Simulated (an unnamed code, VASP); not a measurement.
# BN in VASP and in the unnamed code

```xyz
4
Lattice="2.5226 0.0000 0.0000 -1.2613 2.1846 0.0000 0.0000 0.0000 7.0785" Properties=species:S:1:pos:R:3 pbc="T T T"
B     0.0000    1.4564    1.7696
B     1.2613    0.7282    5.3089
N     0.0000    1.4564    5.3089
N     1.2613    0.7282    1.7696
```

Alike in both runs: task single point; functional LDA; k mesh 12 × 12 × 4; occupations gaussian, width 0.05 eV; no spin polarisation.

|  | VASP | unnamed code |
| --- | --- | --- |
| version | VASP 6.6.1 | unnamed code |
| potentials or method | VASP PAW LDA potentials, release 64 (B, N), cutoff 520 eV | scalar-relativistic, plane waves, PAW |
| valence electrons in the cell | 16 | 16 |

The unnamed code gave:

```
gap on the k mesh at the Fermi level (eV)                     : 4.15
least direct gap on the mesh (eV)                             : 4.47
pressure (GPa)                                                : -9.5
traceless stress, the component that is largest in VASP (GPa) : 8.17
```

Question: Estimate VASP's values.

Answer: gap on the k mesh at the Fermi level (eV): 4.14; least direct gap on the mesh (eV): 4.46; pressure (GPa): -9.0; traceless stress, the component that is largest in VASP (GPa): 7.47.

LDA's correlation is that of Perdew and Zunger in VASP and of Perdew and Wang (1992) in the unnamed code.

Run times:

- unnamed code: 1.3 s of wall time on 1 thread of an Intel Xeon 6975P-C (Granite Rapids), started by `dft run input.yaml --threads 1 --pin off --max-ram 2048MiB --backend cpu --events-out ev --progress --plain --runs-dir out`.

Each time is that of a single run on a host shared with other jobs, which can slow it. A time includes anything else that the run computed. The unnamed code was a development build.
